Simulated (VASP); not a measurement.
# AgI (F-43m) in VASP: single point with PBE

Aim: the single point of AgI with PBE.

Program: VASP 6.6.1. These are calculated values, not measurements. Logs are shortened: lines on timing, memory, paths and dates and some standing lists are left out, and cuts for length are marked.

## 1. The cell of the first run

The structure is cubic, space group F-43m (No. 216). The conventional cell has a = 6.728 Å, b = 6.728 Å, c = 6.728 Å, α = 90.00°, β = 90.00°, γ = 90.00°. Ag (site symmetry -43m) has 4 I at 2.91 Å within 3.8 Å. I (site symmetry -43m) has 4 Ag at 2.91 Å within 3.8 Å.

## 2. Single point, PBE (strain +2.3%)

INCAR

```
PREC = Accurate
ENCUT = 500
EDIFF = 1E-6
ISMEAR = -1
SIGMA = 0.02
LREAL = False
LASPH = True
NELM = 120
ALGO = Normal
ISIF = 2
LWAVE = False
LCHARG = True
GGA = PE
LELF = True
LVHAR = True
NBANDS = 16
GGA_COMPAT = False
```

KPOINTS

```
Automatic mesh
0
Gamma
  6 6 6
```

POSCAR

```
AgI
1.0
    0.0000000000      3.3642121479      3.3642121479
    3.3642121479      0.0000000000      3.3642121479
    3.3642121479      3.3642121479      0.0000000000
Ag I
1 1
Direct
    0.0000000000      0.0000000000      0.0000000000
    0.2500000000      0.2500000000      0.2500000000
```

Potentials or basis: VASP PAW PBE potentials, release 64 (Ag, I).

Launch:

```console
cat potpaw_PBE.64/Ag/POTCAR potpaw_PBE.64/I/POTCAR > POTCAR
mpirun -np 1 vasp_std > vasp.out
```

OUTCAR:

```text
PREC = Accurate
   ENCUT = 500
   EDIFF = 1E-6
   ISMEAR = -1
   LREAL = False
   LASPH = True
   NELM = 120
   ISIF = 2
   GGA = PE

 ion  position               nearest neighbor table
   1  0.000  0.000  0.000-   2 2.91   2 2.91   2 2.91   2 2.91
   2  0.250  0.250  0.250-   1 2.91   1 2.91   1 2.91   1 2.91

  LATTYP: Found a face centered cubic cell.
 ALAT       =     6.7284242958

  Lattice vectors:

 A1 = (   0.0000000000,   3.3642121479,   3.3642121479)
 A2 = (   3.3642121479,   0.0000000000,   3.3642121479)
 A3 = (   3.3642121479,   3.3642121479,   0.0000000000)

Analysis of symmetry for initial positions (statically):
=====================================================================
 Subroutine PRICEL returns:
 Original cell was already a primitive cell.

 Routine SETGRP: Setting up the symmetry group for a
 face centered cubic supercell.

 Subroutine GETGRP returns: Found 24 space group operations
 (whereof 24 operations were pure point group operations)
 out of a pool of 48 trial point group operations.

The static configuration has the point symmetry T_d .

Analysis of symmetry for dynamics (positions and initial velocities):
=====================================================================
 Subroutine PRICEL returns:
 Original cell was already a primitive cell.

 Routine SETGRP: Setting up the symmetry group for a
 face centered cubic supercell.

 Subroutine GETGRP returns: Found 24 space group operations
 (whereof 24 operations were pure point group operations)
 out of a pool of 48 trial point group operations.

The dynamic configuration has the point symmetry T_d .

 Subroutine INISYM returns: Found 24 space group operations
 (whereof 24 operations are pure point group operations),
 and found     1 'primitive' translations

----------------------------------------------------------------------------------------

                                     Primitive cell

  volume of cell :      76.1518

  direct lattice vectors                    reciprocal lattice vectors
     0.000000000  3.364212148  3.364212148    -0.148623207  0.148623207  0.148623207
     3.364212148  0.000000000  3.364212148     0.148623207 -0.148623207  0.148623207
     3.364212148  3.364212148  0.000000000     0.148623207  0.148623207 -0.148623207

  length of vectors
     4.757714446  4.757714446  4.757714446     0.257422947  0.257422947  0.257422947

  position of ions in fractional coordinates (direct lattice)
     0.000000000  0.000000000  0.000000000
     0.250000000  0.250000000  0.250000000

  ion indices of the primitive-cell ions
   primitive index   ion index
                 1           1
                 2           2

----------------------------------------------------------------------------------------

 KPOINTS: Automatic mesh

Automatic generation of k-mesh.
 Grid dimensions read from file:
 generate k-points for:    6    6    6

 Generating k-lattice:

  Cartesian coordinates                     Fractional coordinates (reciprocal lattice)
    -0.024770535  0.024770535  0.024770535     0.166666667  0.000000000  0.000000000
     0.024770535 -0.024770535  0.024770535     0.000000000  0.166666667  0.000000000
     0.024770535  0.024770535 -0.024770535     0.000000000  0.000000000  0.166666667

  Length of vectors
     0.042903824  0.042903824  0.042903824

  Shift w.r.t. Gamma in fractional coordinates (k-lattice)
     0.000000000  0.000000000  0.000000000

 Subroutine IBZKPT returns following result:
 ===========================================

 Found     16 irreducible k-points:

 Following reciprocal coordinates:
            Coordinates               Weight
  0.000000  0.000000  0.000000      1.000000
  0.166667  0.000000  0.000000      8.000000
  0.333333  0.000000  0.000000      8.000000
  0.500000  0.000000  0.000000      4.000000
  0.166667  0.166667  0.000000      6.000000
  0.333333  0.166667  0.000000     24.000000
[... 8 lines left out ...]
 -0.333333  0.333333  0.166667     24.000000
 -0.333333  0.500000  0.166667     12.000000
   k-points           NKPTS =     16   k-points in BZ     NKDIM =     16   number of bands    NBANDS=     16
   number of dos      NEDOS =    301   number of ions     NIONS =      2
   total plane-waves  NPLWV =  46656
   dimension x,y,z NGX =    36 NGY =   36 NGZ =   36
   dimension x,y,z NGXF=    72 NGYF=   72 NGZF=   72
   ions per type =               1   1
   NGX,Y,Z   is equivalent  to a cutoff of  12.58, 12.58, 12.58 a.u.
   NGXF,Y,Z  is equivalent  to a cutoff of  25.16, 25.16, 25.16 a.u.
 SYSTEM =  unknown system
   PREC   = accura    normal or accurate (medium, high low for compatibility)
   ISTART =      0    job   : 0-new  1-cont  2-samecut
   ICHARG =      2    charge: 1-file 2-atom 10-const
   ISPIN  =      1    spin polarized calculation?
   LNONCOLLINEAR =      F non collinear calculations
   LSORBIT =      F    spin-orbit coupling
   LASPH  =      T    aspherical Exc in radial PAW
   ENCUT  =  500.0 eV  36.75 Ry    6.06 a.u.   8.67  8.67  8.67*2*pi/ulx,y,z
   NELM   =    120;   NELMIN=  2; NELMDL= -5     # of ELM steps
   EDIFF  = 0.1E-05   stopping-criterion for ELM
   LREAL  =      F    real-space projection
   EDIFFG = 0.1E-04   stopping-criterion for IOM
   NSW    =      0    number of steps for IOM
   IBRION =     -1    ionic relax: 0-MD 1-quasi-New 2-CG
   NFREE  =      0    steps in history (QN), initial steepest desc. (CG)
   ISIF   =      2    stress and relaxation
   ISYM   =      2    0-nonsym 1-usesym 2-fastsym
   POTIM  = 0.5000    time-step for ionic-motion
   TEBEG  =    0.0;   TEEND  =   0.0 temperature during run
   PSTRESS=    0.0 pullay stress
   NELECT =      18.0000    total number of electrons
   NUPDOWN=      -1.0000    fix difference up-down
   EMIN   =  10.00;   EMAX   =-10.00  energy-range for DOS
   EFERMI =   0.00;   METHOD = LEGACY
   ISMEAR =    -1;   SIGMA  =   0.02  broadening in eV -4-tet -1-fermi 0-gaus
   EFERMI_NEDOS =   21; number of points for ismear=-14 and -15
   IALGO  =     38    algorithm
   IMIX   =      4    mixing-type and parameters
     AMIX     =   0.40;   BMIX     =  1.00
     AMIX_MAG =   1.60;   BMIX_MAG =  1.00
  volume/ion in A,a.u.               =      38.08       256.95
  Fermi-wavevector in a.u.,A,eV,Ry     =   1.012214  1.912807 13.940216  1.024577
  Thomas-Fermi vector in A             =   2.145310
   LORBIT       =      0    0 simple, 1 ext, 2 COOP (PROOUT), +10 PAW based schemes
   GGA     = PE    functional components
   LHFCALC =     F    Hartree Fock is set to
   AEXX    =    0.0000 exact exchange contribution
   IVDW    =     0    specifies the selected vdW correction
   LEPSILON=     F    determine dielectric tensor
   LRPA    =     F    only Hartree local field effects (RPA)
 non-spin polarized calculation
  energy-cutoff  :      500.00
  volume of cell :       76.15
 maximum number of plane-waves:      1964
   NGX = 17   NGY = 17   NGZ = 17

 number of electron      17.9999997 magnetization

 Free energy of the ion-electron system (eV)
  ---------------------------------------------------
  ext. energy  EPLUGINS =         0.00000000
  ---------------------------------------------------
  free energy    TOTEN  =        -4.77930285 eV

  energy without entropy =       -4.77930285  energy(sigma->0) =       -4.77930285

 E-fermi :   2.4707     XC(G=0):  -7.9472

 val. band max:        2.0109120051   @ k =   0.0000   0.0000   0.0000
 cond. band min:       3.3604392874   @ k =   0.0000   0.0000   0.0000
 fundamental gap:      1.3495272823
 Fermi energy:         2.4706870513

 k-point     1 :       0.0000    0.0000    0.0000
  band No.  band energies     occupation
      1     -10.2448      2.00000
      2      -1.6162      2.00000
      3      -1.6162      2.00000
      4      -1.6162      2.00000
      5      -0.6463      2.00000
      6      -0.6463      2.00000
[... 8 lines left out ...]
     15      11.9464      0.00000
     16      11.9464      0.00000

 k-point     2 :       0.1667    0.0000    0.0000
  band No.  band energies     occupation
      1     -10.1933      2.00000
      2      -1.6338      2.00000
      3      -1.5771      2.00000
      4      -1.5771      2.00000
      5      -0.6496      2.00000
      6      -0.6496      2.00000
[... 8 lines left out ...]
     15      11.2990      0.00000
     16      11.6369      0.00000

 k-point     3 :       0.3333    0.0000    0.0000
  band No.  band energies     occupation
      1     -10.0867      2.00000
      2      -1.5899      2.00000
      3      -1.5021      2.00000
      4      -1.5021      2.00000
      5      -0.6395      2.00000
      6      -0.6395      2.00000
[... 8 lines left out ...]
     15      11.5890      0.00000
     16      11.5890      0.00000

 k-point     4 :       0.5000    0.0000    0.0000
  band No.  band energies     occupation
      1     -10.0316      2.00000
      2      -1.4688      2.00000
      3      -1.4676      2.00000
      4      -1.4676      2.00000
      5      -0.6228      2.00000
      6      -0.6228      2.00000
[... 8 lines left out ...]
     15      12.7215      0.00000
     16      12.7215      0.00000
[... 172 lines left out ...]
 k-point    14 :       0.5000    0.3333    0.1667
  band No.  band energies     occupation
      1     -10.0157      2.00000
      2      -1.6284      2.00000
      3      -1.4057      2.00000
      4      -1.3198      2.00000
      5      -0.6505      2.00000
      6      -0.6167      2.00000
[... 8 lines left out ...]
     15      12.8638      0.00000
     16      13.3713      0.00000

 k-point    15 :      -0.3333    0.3333    0.1667
  band No.  band energies     occupation
      1      -9.9790      2.00000
      2      -1.5152      2.00000
      3      -1.4008      2.00000
      4      -1.2067      2.00000
      5      -0.6929      2.00000
      6      -0.5757      2.00000
[... 8 lines left out ...]
     15      12.7309      0.00000
     16      13.3245      0.00000

 k-point    16 :      -0.3333    0.5000    0.1667
  band No.  band energies     occupation
      1      -9.9612      2.00000
      2      -1.6390      2.00000
      3      -1.2625      2.00000
      4      -1.1908      2.00000
      5      -0.6495      2.00000
      6      -0.4575      2.00000
[... 8 lines left out ...]
     15      13.2432      0.00000
     16      13.4391      0.00000

------------------------ aborting loop because EDIFF is reached ----------------------------------------

  FORCE on cell =-STRESS in cart. coord.  units (eV):
  Direction    XX          YY          ZZ          XY          YZ          ZX
  --------------------------------------------------------------------------------------
  -------------------------------------------------------------------------------------
  Total       -0.5061832     -0.5061832     -0.5061832      0.0000000      0.0000000      0.0000000
  in kB      -10.6497194    -10.6497194    -10.6497194      0.0000000      0.0000000      0.0000000
  external PRESSURE =     -10.6497194 kB  Pullay stress =       0.0000000 kB

 VOLUME and BASIS-vectors are now :
 -----------------------------------------------------------------------------
  energy-cutoff  :      500.00
  volume of cell :       76.15
      direct lattice vectors                 reciprocal lattice vectors
     0.000000000  3.364212148  3.364212148    -0.148623207  0.148623207  0.148623207
     3.364212148  0.000000000  3.364212148     0.148623207 -0.148623207  0.148623207
     3.364212148  3.364212148  0.000000000     0.148623207  0.148623207 -0.148623207

 POSITION                                       TOTAL-FORCE (eV/Angst)
 -----------------------------------------------------------------------------------
      0.00000      0.00000      0.00000        -0.000000     -0.000000     -0.000000
      1.68211      1.68211      1.68211         0.000000      0.000000      0.000000
 -----------------------------------------------------------------------------------
    total drift:                                0.000000      0.000000      0.000000

  FREE ENERGIE OF THE ION-ELECTRON SYSTEM (eV)
  ---------------------------------------------------
  free  energy   TOTEN  =        -4.7793028515 eV

  energy  without entropy=       -4.7793028515  energy(sigma->0) =       -4.77930285
```

It took 17 s on 1 thread of AMD EPYC 7R13 (Zen 3), shared host; peak memory 0.18 GiB.

What came out:

```
Free energy            : -4.7793 eV
Pressure               : -1.1 GPa
Band gap on the k mesh : 1.35 eV
```

Levels at points of the mesh, in eV from the valence-band top:
| k point | band 5 | band 6 | band 7 | band 8 | band 9 | band 10 | band 11 | band 12 | band 13 | band 14 |
| --- | --- | --- | --- | --- | --- | --- | --- | --- | --- | --- |
| (0.00, 0.00, 0.00) | -2.66 | -2.66 | 0.00 | 0.00 | 0.00 | 1.35 | 5.92 | 5.92 | 5.92 | 8.82 |
| (0.50, 0.00, 0.00) | -2.63 | -2.63 | -2.55 | -0.58 | -0.58 | 2.80 | 6.36 | 6.36 | 7.01 | 9.16 |
| (0.50, 0.50, 0.00) | -2.59 | -2.56 | -2.24 | -1.46 | -1.46 | 3.86 | 3.90 | 8.19 | 9.28 | 9.28 |

Caveat: the cell differs from its parent crystal (strain +2.3%); the structure was generated, so it needn't be the stable form of AgI; spin-orbit coupling is left out, which moves the levels of the heavy elements.
